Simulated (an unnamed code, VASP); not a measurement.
# One calculation of AgI2, two programs

```
Ag I
1.0
     4.94600    0.00000    0.00000
    -2.47300    4.28336    0.00000
     0.00000    0.00000    5.34037
Ag I
1 2
Cartesian
  0.0000 0.0000 0.0000
  0.0000 2.8556 2.6702
  2.4730 1.4278 2.6702
```

Alike in both runs: task relaxation of cell and atoms; functional PBE; k mesh 6 × 6 × 4; occupations gaussian, width 0.1 eV; no spin polarisation.

|  | VASP | unnamed code |
| --- | --- | --- |
| version | VASP 6.6.1 | unnamed code |
| potentials or method | VASP PAW PBE potentials, release 64 (Ag, I), cutoff 600 eV | scalar-relativistic, plane waves, PAW |
| valence electrons in the cell | 25 | 53 |

```tsv
	VASP	unnamed code	unnamed code less VASP
gap on the k mesh at the Fermi level, each at its own relaxed structure (eV)	none	none	-
relaxed volume (Å³/atom)	36.09	35.97	-0.125
relaxed cell length with the largest relative difference (Å)	5.620	5.601	-0.0192
```

A gap of «none» marks a metal or a gap that the smearing closes. VASP's potentials hold 25 valence electrons a cell and the unnamed code's 53, so a difference there can come from the potentials and not from the codes.

Spin-orbit coupling is off throughout.

Run times:

- unnamed code: 43 s of wall time on 1 thread of an Arm Neoverse V2, started by `dft run input.yaml --threads 1 --pin off --max-ram 2560MiB --backend cpu --events-out ev --progress --plain --runs-dir out`.

Each time is that of a single run on a shared host, so it is rough. The unnamed code's time covers its whole relaxation, of 10 steps. The unnamed code was a development build. These times show the scale of the cost.
